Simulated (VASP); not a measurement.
A run of VASP 6.6.1:

INCAR

```
  PREC = Accurate
  ENCUT = 520
  EDIFF = 1E-7
  ISMEAR = -1
  SIGMA = 0.1
  LREAL = False
  LASPH = True
  NELM = 80
  ALGO = Normal
  ISIF = 2
  LWAVE = False
  LCHARG = True
  GGA = B5
  ALDAX = 1.0
  AGGAX = 1.0
  AGGAC = 1.0
  ALDAC = 0.0
  LELF = True
  LVHAR = True
  NBANDS = 18
```

The input KPOINTS:

```
Automatic mesh
0
Gamma
  8 8 8
```

File POSCAR:

```
Y
1.0
    0.0000000000      3.7350025145      3.7350025145
    3.7350025145      0.0000000000      3.7350025145
    3.7350025145      3.7350025145      0.0000000000
Y
2
Direct
    0.1250000000      0.1250000000      0.1250000000
    0.8750000000      0.8750000000      0.8750000000
```

Potentials or basis: VASP PAW PBE potentials, release 64 (Y_sv).

Run with:

```bash
$ cat potpaw_PBE.64/Y_sv/POTCAR > POTCAR
$ mpirun -np 1 vasp_std > vasp.out
```

Hardware: 1 thread of Intel(R) Xeon(R) 6975P-C (Granite Rapids) (shared host).

Estimate the wall time of this run.

Wall time 43 s on 1 thread of Intel(R) Xeon(R) 6975P-C (Granite Rapids), on a shared host, peak memory 0.26 GiB. Counts: scf iterations 16, k points 29.
